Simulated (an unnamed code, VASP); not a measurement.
## SrTiO3 in VASP and in the unnamed code

```
Sr Ti O
1.0
     3.86739    0.00000    0.00000
     0.00000    3.86739    0.00000
     0.00000    0.00000    3.86739
Sr Ti O
1 1 3
Direct
  0.00000 0.00000 0.00000
  0.50000 0.50000 0.50000
  0.50000 0.00000 0.50000
  0.50000 0.50000 0.00000
  0.00000 0.50000 0.50000
```

Alike in both runs: task single point; functional r2SCAN; k mesh 6 × 6 × 6; no spin polarisation.

|  | VASP | unnamed code |
| --- | --- | --- |
| version | VASP 6.6.1 | unnamed code |
| potentials or method | VASP PAW PBE potentials, release 64 (Sr_sv, Ti_sv, O_h) | plane waves, PAW |
| plane-wave cutoff (eV) | 1480 | 500 |
| occupations | gaussian, width 0.01 eV | fixed |
| valence electrons in the cell | 40 | 40 |

```tsv
	VASP	unnamed code	unnamed code less VASP
gap on the k mesh at the Fermi level (eV)	2.35	2.33	-0.021
pressure (GPa)	7.1	6.2	-0.94
```

VASP's potentials were made for PBE, not for r2SCAN.

How long it took:

- unnamed code: 2.3 s of wall time on 2 threads of an Arm Neoverse V2, started by `dft run input.yaml --threads 2 --pin off --max-ram 3686MiB --backend cpu --events-out ev --progress --plain --runs-dir out`.

Each run was timed once on a host shared with other jobs, which can slow it. A run may also have computed things that aren't shown. The unnamed code was a development build. These times show the scale of the cost.
